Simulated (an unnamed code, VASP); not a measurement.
## TiAl3 in VASP and in the unnamed code

File INCAR:

```
SYSTEM = TiAl3
PREC = Accurate
ENCUT = 520
EDIFF = 1E-6
ISMEAR = 0
SIGMA = 0.15
LREAL = .FALSE.
LASPH = .TRUE.
NELM = 80
ALGO = Fast
ISIF = 2
LWAVE = .FALSE.
LCHARG = .FALSE.
GGA = CA
NBANDS = 18
```

The input KPOINTS:

```
Automatic mesh
0
G
  14 14 14
  0 0 0
```

The input POSCAR:

```
TiAl3
1.0
   -1.8893407300      1.8893407300      4.2417642881
    1.8893407300     -1.8893407300      4.2417642881
    1.8893407300      1.8893407300     -4.2417642881
Ti Al
1 3
Direct
    0.0000000000      0.0000000000      0.0000000000
    0.5000000000      0.5000000000      0.0000000000
    0.7500000000      0.2500000000      0.5000000000
    0.2500000000      0.7500000000      0.5000000000
```

Input for the unnamed code:

```yaml
crystal:
  lattice:
    - [-1.88934073, 1.88934073, 4.2417642881]
    - [1.88934073, -1.88934073, 4.2417642881]
    - [1.88934073, 1.88934073, -4.2417642881]
  atoms:
    - { symbol: Ti, position: [0.0, 0.0, 0.0] }
    - { symbol: Al, position: [0.5, 0.5, 0.0] }
    - { symbol: Al, position: [0.75, 0.25, 0.5] }
    - { symbol: Al, position: [0.25, 0.75, 0.5] }
basis:
  ecutwfc: 520.0
kpoints:
  mp_grid: { grid: [14, 14, 14] }
hamiltonian:
  xc: lda
  pseudopotentials: { kind: paw, paw: { folder: soft_1 } }
scf:
  occupations: { method: gaussian, width: 0.15 }
output:
  forces: true
  stress: true
  eigenvalues: true
```

Alike in both runs: task single point; functional LDA; k mesh 14 × 14 × 14; occupations gaussian, width 0.15 eV; no spin polarisation.

|  | VASP | unnamed code |
| --- | --- | --- |
| version | VASP 6.6.1 | unnamed code |
| potentials or method | VASP PAW LDA potentials, release 64 (Ti_sv, Al) | scalar-relativistic, plane waves, PAW |
| plane-wave cutoff (eV) | 520 | 520 |
| valence electrons in the cell | 21 | 21 |

The unnamed code gave:

| Item | Value |
| --- | --- |
| gap on the k mesh at the Fermi level (eV) | none |
| pressure (GPa) | 0.0 |
| traceless stress, the component that is largest in VASP (GPa) | -0.06 |

**Question.** What did VASP give for the same quantities?

**Answer.** gap on the k mesh at the Fermi level (eV): none; pressure (GPa): 0.2; traceless stress, the component that is largest in VASP (GPa): -0.06.

The unnamed code warns that its potentials were made for another functional, while VASP's fit it. LDA's correlation is that of Perdew and Zunger in VASP and of Perdew and Wang (1992) in the unnamed code. A gap of «none» marks a metal or a gap that the smearing closes.

How long it took:

|  | VASP | unnamed code |
| --- | --- | --- |
| wall time | not given | 15 s |
| run on | 1 core | 2 threads |
| processor | Intel Xeon 8259CL | Arm Neoverse N1 |
| launch command | `mpirun -np 1 vasp_std > vasp.out` | `dft run input.yaml --threads 2 --pin off --max-ram 4096MiB --backend cpu --events-out ev --progress --plain --runs-dir out` |

Each time is that of a single run on a host shared with other jobs, which can slow it. A run may also have computed things that aren't shown. The unnamed code was a development build.
